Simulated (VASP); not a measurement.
The system is Cd2SO.

```
Cd S O
1.0
     3.02807    0.00000    0.00000
     0.00000    3.02807    0.00000
     0.00000    0.00000    7.55974
Cd S O
2 1 1
Cartesian
  1.5140 1.5140 1.7387
  1.5140 1.5140 5.8210
  0.0000 0.0000 3.7799
  0.0000 0.0000 0.0000
```

The cell was generated, and may not be a known phase.

- Program: VASP 6.6.1
- Task: relaxation of cell and atoms
- Functional: PBE
- Potentials or basis: VASP PAW PBE potentials, release 64 (Cd, S, O)
- Cutoff: 600 eV
- k mesh: 5 × 5 × 2
- Occupations: gaussian, width 0.15 eV
- Spin: no spin polarisation

At the start: pressure -3.8 GPa; volume 17.33 Å³/atom.

Q: Where does the relaxation end?

A: Over 6 steps the energy falls by 197.5 meV/atom and the volume is 16.27 Å³/atom (-6.1 %); space group P4/mmm (No. 123, to 0.1 Å) before and after.

The path:
```
step  energy change (eV)  largest force (eV/Å)  pressure (GPa)  volume (Å³)
   1              0.0000                1.4956           -3.83        69.32
   2             -0.6991                0.6934            0.09        64.97
   3             -0.7693                0.2257            2.55        63.36
   4             -0.7696                0.1539            2.92        63.15
   5             -0.7876                0.0532           -0.88        65.78
   6             -0.7901                0.0012            0.04        65.08
```

Final structure:
```yaml
crystal:
  lattice:
    - [3.13968, 0.00000, 0.00000]
    - [0.00000, 3.13968, 0.00000]
    - [0.00000, 0.00000, 6.60244]
  atoms:
    - { symbol: Cd, position: [0.50000, 0.50000, 0.21489] }
    - { symbol: Cd, position: [0.50000, 0.50000, 0.78511] }
    - { symbol: S, position: [0.00000, 0.00000, 0.50000] }
    - { symbol: O, position: [0.00000, 0.00000, 0.00000] }
```

Caveat: the k points lie up to 0.48 Å⁻¹ apart in the final cell, too coarse for converged energies and pressures of a metal.

The PBE cell relaxation behind this (4 atoms in its input) took 2 min of wall time on one MPI rank of Intel Xeon 8481C. Launch command: `mpirun -np 1 vasp_std > vasp.out`. The host was shared with other jobs, which can slow a run.
